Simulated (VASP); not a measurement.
Crystal: TeW.

```
CELL_PARAMETERS angstrom
0.00000 2.83202 2.83202
2.83202 0.00000 2.83202
2.83202 2.83202 0.00000
ATOMIC_POSITIONS crystal
W 0.00000 0.00000 0.00000
Te 0.50000 0.50000 0.50000
```

Base run:

- Program: VASP 6.6.1
- Functional: PBE
- Potentials or basis: VASP PAW PBE potentials, release 64 (W_sv, Te)
- Cutoff: 520 eV
- k mesh: 14 × 14 × 14
- Occupations: gaussian, width 0.1 eV
- Spin: collinear spin
- Starting moments: [1.26, -0.01] μB
- Fixed moment: 1.5 μB

Its results: pressure -2.5 GPa; site moments W +1.22; Te -0.03 μB.

Question: The run is repeated on the same cell with these changes: fixed moment from 1.5 μB to 1.75 μB; moments at the start from [1.26, -0.01] to [1.47, -0.01]. What comes out?

Answer: Pressure -1.9 GPa; site moments W +1.42; Te -0.03 μB.

Caveats: the total moment is fixed, so each spin has its own Fermi level and the state may be an excited one.

Time and hardware: of two timed runs behind this (PBE single point; inputs of 2 atoms), the shorter needed 92 s of wall time and the longer 1.7 min, on one MPI rank of AMD EPYC 9R45 (Zen 5). The hosts were shared with other jobs, which can slow a run.
